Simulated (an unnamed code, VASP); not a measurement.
# Two plane-wave programs on Cs

```xyz
1
Lattice="4.9226 0.0000 0.0000 0.0000 4.9226 0.0000 0.0000 0.0000 4.9226" Properties=species:S:1:pos:R:3 pbc="T T T"
Cs    0.0000    0.0000    0.0000
```

Alike in both runs: task relaxation of cell and atoms; functional LDA; k mesh 7 × 7 × 7; occupations fermi-dirac, width 0.1 eV; no spin polarisation.

|  | VASP | unnamed code |
| --- | --- | --- |
| version | VASP 6.6.1 | unnamed code |
| potentials or method | VASP PAW LDA potentials, release 64 (Cs_sv) | plane waves (420 eV) with PAW, scalar-relativistic |
| plane-wave cutoff (eV) | 600 | 420 |
| valence electrons in the cell | 9 | 9 |

VASP gave:

```
relaxed volume (Å³/atom)                                                      : 106.02
relaxed length of the cell vector where the two differ most in proportion (Å) : 4.733
```

**Question.** Which values does the unnamed code return?

**Answer.** Relaxed volume (Å³/atom): 106.27; relaxed length of the cell vector where the two differ most in proportion (Å): 4.737.

The unnamed code warns that its potentials were made for another functional, while VASP's fit it. LDA's correlation is that of Perdew and Zunger in VASP and of Perdew and Wang (1992) in the unnamed code.

Neither program's run includes spin-orbit coupling.

How long it took:

|  | VASP | unnamed code |
| --- | --- | --- |
| wall time | not given | 3.3 s |
| run on | 1 core | 2 threads |
| processor | AMD EPYC 9R45 (Zen 5) | Arm Neoverse V1 |
| launch command | `mpirun -np 1 vasp_std > vasp.out` | not recorded |

Each time is that of a single run on a shared host, so it is rough. The unnamed code's time covers its whole relaxation, of 5 steps. The unnamed code was a development build.
